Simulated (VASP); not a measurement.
# LiSb3 (Fm-3m) in VASP: notebook

The runs below take LiSb3 through single point, relaxation of cell and atoms, with PBE.

Program: VASP 6.6.1. These are calculated values, not measurements. Logs are shortened: lines on timing, memory, paths and dates and some standing lists are left out, and cuts for length are marked.

### Step 1. The cell of the first run

The structure is cubic, space group Fm-3m (No. 225). The conventional cell has a = 7.405 Å, b = 7.405 Å, c = 7.405 Å, α = 90.00°, β = 90.00°, γ = 90.00°. Li (site symmetry m-3m) has 14 Sb at 3.21 to 3.70 Å within 4.2 Å. Within 4.2 Å of Sb (site symmetry m-3m) lie 8 Sb at 3.21 Å and 6 Li at 3.70 Å. Within 4.2 Å of Sb (site symmetry -43m) lie 4 Li at 3.21 Å and 10 Sb at 3.21 to 3.70 Å.

### Step 2. Single point, PBE

INCAR reads:

```
SYSTEM = LiSb3
ALGO = Normal
EDIFF = 1E-6
ENCUT = 750
GGA = PE
GGA_COMPAT = .FALSE.
ISIF = 2
ISMEAR = -1
LASPH = .TRUE.
LCHARG = .FALSE.
LREAL = .FALSE.
LWAVE = .FALSE.
NBANDS = 17
NELM = 120
PREC = Accurate
SIGMA = 0.01
```

KPOINTS reads:

```
k-points
0
G
  4 4 4
  0 0 0
```

POSCAR reads:

```
LiSb3
1.0
    0.0000000000      3.7025751580      3.7025751580
    3.7025751580      0.0000000000      3.7025751580
    3.7025751580      3.7025751580      0.0000000000
Li Sb
1 3
Direct
    0.0000000000      0.0000000000      0.0000000000
    0.5000000000      0.5000000000      0.5000000000
    0.2500000000      0.2500000000      0.2500000000
    0.7500000000      0.7500000000      0.7500000000
```

Potentials or basis: VASP PAW PBE potentials, release 64 (Li_sv, Sb).

Command:

```
> cat potpaw_PBE.64/Li_sv/POTCAR potpaw_PBE.64/Sb/POTCAR > POTCAR
> mpirun -np 1 vasp_std > vasp.out
```

OUTCAR:

```text
SYSTEM = LiSb3
   EDIFF = 1E-6
   ENCUT = 750
   GGA = PE
   ISIF = 2
   ISMEAR = -1
   LASPH = .TRUE.
   LREAL = .FALSE.
   NELM = 120
   PREC = Accurate

 ion  position               nearest neighbor table
   1  0.000  0.000  0.000-
   2  0.500  0.500  0.500-   3 3.21   3 3.21   3 3.21   3 3.21   4 3.21   4 3.21   4 3.21   4 3.21

   3  0.250  0.250  0.250-   2 3.21   2 3.21   2 3.21   2 3.21   4 3.70   4 3.70   4 3.70   4 3.70
                             4 3.70   4 3.70
   4  0.750  0.750  0.750-   2 3.21   2 3.21   2 3.21   2 3.21   3 3.70   3 3.70   3 3.70   3 3.70
                             3 3.70   3 3.70

  LATTYP: Found a face centered cubic cell.
 ALAT       =     7.4051503160

  Lattice vectors:

 A1 = (   0.0000000000,   3.7025751580,   3.7025751580)
 A2 = (   3.7025751580,   0.0000000000,   3.7025751580)
 A3 = (   3.7025751580,   3.7025751580,   0.0000000000)

Analysis of symmetry for initial positions (statically):
=====================================================================
 Subroutine PRICEL returns:
 Original cell was already a primitive cell.

 Routine SETGRP: Setting up the symmetry group for a
 face centered cubic supercell.

 Subroutine GETGRP returns: Found 48 space group operations
 (whereof 48 operations were pure point group operations)
 out of a pool of 48 trial point group operations.

The static configuration has the point symmetry O_h .

Analysis of symmetry for dynamics (positions and initial velocities):
=====================================================================
 Subroutine PRICEL returns:
 Original cell was already a primitive cell.

 Routine SETGRP: Setting up the symmetry group for a
 face centered cubic supercell.

 Subroutine GETGRP returns: Found 48 space group operations
 (whereof 48 operations were pure point group operations)
 out of a pool of 48 trial point group operations.

The dynamic configuration has the point symmetry O_h .

 Subroutine INISYM returns: Found 48 space group operations
 (whereof 48 operations are pure point group operations),
 and found     1 'primitive' translations

----------------------------------------------------------------------------------------

                                     Primitive cell

  volume of cell :     101.5177

  direct lattice vectors                    reciprocal lattice vectors
     0.000000000  3.702575158  3.702575158    -0.135041148  0.135041148  0.135041148
     3.702575158  0.000000000  3.702575158     0.135041148 -0.135041148  0.135041148
     3.702575158  3.702575158  0.000000000     0.135041148  0.135041148 -0.135041148

  length of vectors
     5.236232004  5.236232004  5.236232004     0.233898129  0.233898129  0.233898129

  position of ions in fractional coordinates (direct lattice)
     0.000000000  0.000000000  0.000000000
     0.500000000  0.500000000  0.500000000
     0.250000000  0.250000000  0.250000000
     0.750000000  0.750000000  0.750000000

  ion indices of the primitive-cell ions
   primitive index   ion index
                 1           1
                 2           2
                 3           3
                 4           4

----------------------------------------------------------------------------------------

 KPOINTS: k-points

Automatic generation of k-mesh.
 Grid dimensions read from file:
 generate k-points for:    4    4    4

 Generating k-lattice:

  Cartesian coordinates                     Fractional coordinates (reciprocal lattice)
    -0.033760287  0.033760287  0.033760287     0.250000000  0.000000000  0.000000000
     0.033760287 -0.033760287  0.033760287     0.000000000  0.250000000  0.000000000
     0.033760287  0.033760287 -0.033760287     0.000000000  0.000000000  0.250000000

  Length of vectors
     0.058474532  0.058474532  0.058474532

  Shift w.r.t. Gamma in fractional coordinates (k-lattice)
     0.000000000  0.000000000  0.000000000

 Subroutine IBZKPT returns following result:
 ===========================================

 Found      8 irreducible k-points:

 Following reciprocal coordinates:
            Coordinates               Weight
  0.000000  0.000000  0.000000      1.000000
  0.250000  0.000000  0.000000      8.000000
  0.500000  0.000000  0.000000      4.000000
  0.250000  0.250000  0.000000      6.000000
  0.500000  0.250000  0.000000     24.000000
 -0.250000  0.250000  0.000000     12.000000
  0.500000  0.500000  0.000000      3.000000
 -0.250000  0.500000  0.250000      6.000000
   k-points           NKPTS =      8   k-points in BZ     NKDIM =      8   number of bands    NBANDS=     17
   number of dos      NEDOS =    301   number of ions     NIONS =      4
   total plane-waves  NPLWV = 110592
   dimension x,y,z NGX =    48 NGY =   48 NGZ =   48
   dimension x,y,z NGXF=    96 NGYF=   96 NGZF=   96
   ions per type =               1   3
   NGX,Y,Z   is equivalent  to a cutoff of  15.24, 15.24, 15.24 a.u.
   NGXF,Y,Z  is equivalent  to a cutoff of  30.48, 30.48, 30.48 a.u.
 SYSTEM =  LiSb3
   PREC   = accura    normal or accurate (medium, high low for compatibility)
   ISTART =      0    job   : 0-new  1-cont  2-samecut
   ICHARG =      2    charge: 1-file 2-atom 10-const
   ISPIN  =      1    spin polarized calculation?
   LNONCOLLINEAR =      F non collinear calculations
   LSORBIT =      F    spin-orbit coupling
   LASPH  =      T    aspherical Exc in radial PAW
   ENCUT  =  750.0 eV  55.12 Ry    7.42 a.u.  11.69 11.69 11.69*2*pi/ulx,y,z
   NELM   =    120;   NELMIN=  2; NELMDL= -5     # of ELM steps
   EDIFF  = 0.1E-05   stopping-criterion for ELM
   LREAL  =      F    real-space projection
   EDIFFG = 0.1E-04   stopping-criterion for IOM
   NSW    =      0    number of steps for IOM
   IBRION =     -1    ionic relax: 0-MD 1-quasi-New 2-CG
   NFREE  =      0    steps in history (QN), initial steepest desc. (CG)
   ISIF   =      2    stress and relaxation
   ISYM   =      2    0-nonsym 1-usesym 2-fastsym
   POTIM  = 0.5000    time-step for ionic-motion
   TEBEG  =    0.0;   TEEND  =   0.0 temperature during run
   PSTRESS=    0.0 pullay stress
   NELECT =      18.0000    total number of electrons
   NUPDOWN=      -1.0000    fix difference up-down
   EMIN   =  10.00;   EMAX   =-10.00  energy-range for DOS
   EFERMI =   0.00;   METHOD = LEGACY
   ISMEAR =    -1;   SIGMA  =   0.01  broadening in eV -4-tet -1-fermi 0-gaus
   EFERMI_NEDOS =   21; number of points for ismear=-14 and -15
   IALGO  =     38    algorithm
   IMIX   =      4    mixing-type and parameters
     AMIX     =   0.40;   BMIX     =  1.00
     AMIX_MAG =   1.60;   BMIX_MAG =  1.00
  volume/ion in A,a.u.               =      25.38       171.27
  Fermi-wavevector in a.u.,A,eV,Ry     =   0.919712  1.738003 11.508759  0.845870
  Thomas-Fermi vector in A             =   2.044936
   LORBIT       =      0    0 simple, 1 ext, 2 COOP (PROOUT), +10 PAW based schemes
   GGA     = PE    functional components
   LHFCALC =     F    Hartree Fock is set to
   AEXX    =    0.0000 exact exchange contribution
   IVDW    =     0    specifies the selected vdW correction
   LEPSILON=     F    determine dielectric tensor
   LRPA    =     F    only Hartree local field effects (RPA)
 non-spin polarized calculation
  energy-cutoff  :      750.00
  volume of cell :      101.52
 maximum number of plane-waves:      4766
 NGX is ok and might be reduce to    48

 number of electron      17.9999998 magnetization

 Free energy of the ion-electron system (eV)
  ---------------------------------------------------
  ext. energy  EPLUGINS =         0.00000000
  ---------------------------------------------------
  free energy    TOTEN  =       -14.17865776 eV

  energy without entropy =      -14.17726791  energy(sigma->0) =      -14.17796284

 E-fermi :   6.5839     XC(G=0):  -9.5513

 val. band max:        6.5515309919   @ k =   0.5000   0.2500   0.0000
 cond. band min:       6.8164010086   @ k =   0.2500   0.0000   0.0000
 fundamental gap:      0.2648700166
 Fermi energy:         6.5839275186

 k-point     1 :       0.0000    0.0000    0.0000
  band No.  band energies     occupation
      1     -40.2447      2.00000
      2      -5.3327      2.00000
      3      -0.5701      2.00000
      4       0.7132      2.00000
      5       4.4317      2.00000
      6       4.4317      2.00000
[... 9 lines left out ...]
     16      11.1078      0.00000
     17      14.9710      0.00000

 k-point     2 :       0.2500    0.0000    0.0000
  band No.  band energies     occupation
      1     -40.2447      2.00000
      2      -4.8888      2.00000
      3      -1.3752      2.00000
      4      -0.1605      2.00000
      5       3.6356      2.00000
      6       3.6356      2.00000
[... 9 lines left out ...]
     16      12.4367      0.00000
     17      12.5646      0.00000

 k-point     3 :       0.5000    0.0000    0.0000
  band No.  band energies     occupation
      1     -40.2447      2.00000
      2      -3.9975      2.00000
      3      -2.8063      2.00000
      4      -0.5667      2.00000
      5       3.3694      2.00000
      6       3.3694      2.00000
[... 9 lines left out ...]
     16      12.2399      0.00000
     17      14.4962      0.00000

 k-point     4 :       0.2500    0.2500    0.0000
  band No.  band energies     occupation
      1     -40.2447      2.00000
      2      -4.7343      2.00000
      3      -1.2122      2.00000
      4      -0.7071      2.00000
      5       2.6658      2.00000
      6       2.6658      2.00000
[... 9 lines left out ...]
     16      12.9202      0.00000
     17      12.9324      0.00000

 k-point     5 :       0.5000    0.2500    0.0000
  band No.  band energies     occupation
      1     -40.2447      2.00000
      2      -3.7996      2.00000
      3      -2.3948      2.00000
      4      -1.5222      2.00000
      5       2.4689      2.00000
      6       2.6585      2.00000
[... 9 lines left out ...]
     16      12.9385      0.00000
     17      13.6790      0.00000

 k-point     6 :      -0.2500    0.2500    0.0000
  band No.  band energies     occupation
      1     -40.2447      2.00000
      2      -4.1864      2.00000
      3      -2.0206      2.00000
      4      -1.3159      2.00000
      5       2.9852      2.00000
      6       3.1714      2.00000
[... 9 lines left out ...]
     16      13.0201      0.00000
     17      13.5930      0.00000

 k-point     7 :       0.5000    0.5000    0.0000
  band No.  band energies     occupation
      1     -40.2447      2.00000
      2      -3.1029      2.00000
      3      -2.9606      2.00000
      4      -1.6701      2.00000
      5       1.9935      2.00000
      6       1.9935      2.00000
[... 9 lines left out ...]
     16      12.9362      0.00000
     17      13.3761      0.00000

 k-point     8 :      -0.2500    0.5000    0.2500
  band No.  band energies     occupation
      1     -40.2447      2.00000
      2      -2.9487      2.00000
      3      -2.5488      2.00000
      4      -2.5488      2.00000
      5       1.6789      2.00000
      6       4.1670      2.00000
[... 9 lines left out ...]
     16      12.4947      0.00000
     17      12.6768      0.00000

------------------------ aborting loop because EDIFF is reached ----------------------------------------

  FORCE on cell =-STRESS in cart. coord.  units (eV):
  Direction    XX          YY          ZZ          XY          YZ          ZX
  --------------------------------------------------------------------------------------
  -------------------------------------------------------------------------------------
  Total        0.3080644      0.3080644      0.3080644      0.0000000      0.0000000     -0.0000000
  in kB        4.8619491      4.8619491      4.8619491      0.0000000      0.0000000     -0.0000000
  external PRESSURE =       4.8619491 kB  Pullay stress =       0.0000000 kB

 VOLUME and BASIS-vectors are now :
 -----------------------------------------------------------------------------
  energy-cutoff  :      750.00
  volume of cell :      101.52
      direct lattice vectors                 reciprocal lattice vectors
     0.000000000  3.702575158  3.702575158    -0.135041148  0.135041148  0.135041148
     3.702575158  0.000000000  3.702575158     0.135041148 -0.135041148  0.135041148
     3.702575158  3.702575158  0.000000000     0.135041148  0.135041148 -0.135041148

 POSITION                                       TOTAL-FORCE (eV/Angst)
 -----------------------------------------------------------------------------------
      0.00000      0.00000      0.00000         0.000000     -0.000000      0.000000
      3.70258      3.70258      3.70258         0.000000     -0.000000      0.000000
      1.85129      1.85129      1.85129        -0.000000     -0.000000     -0.000000
      5.55386      5.55386      5.55386         0.000000      0.000000      0.000000
 -----------------------------------------------------------------------------------
    total drift:                               -0.000000     -0.000000     -0.000000

  FREE ENERGIE OF THE ION-ELECTRON SYSTEM (eV)
  ---------------------------------------------------
  free  energy   TOTEN  =       -14.1786577638 eV

  energy  without entropy=      -14.1772679146  energy(sigma->0) =      -14.17796284
```

It took 16 s on 1 thread of Intel Xeon 8481C, shared host; peak memory 0.32 GiB.

Results:

- Free energy: -14.1787 eV
- Pressure: 0.5 GPa
- Band gap on the k mesh: zero (bands 9 and 10 overlap by 3.59 eV)

Caveat: the k points lie up to 0.37 Å⁻¹ apart, too coarse for converged energies and pressures of a metal; spin-orbit coupling is left out, which moves the levels of the heavy elements.

(Continued in part 2 of 2.)

The gap in the log of VASP goes by the Fermi energy; the results here count the filled bands.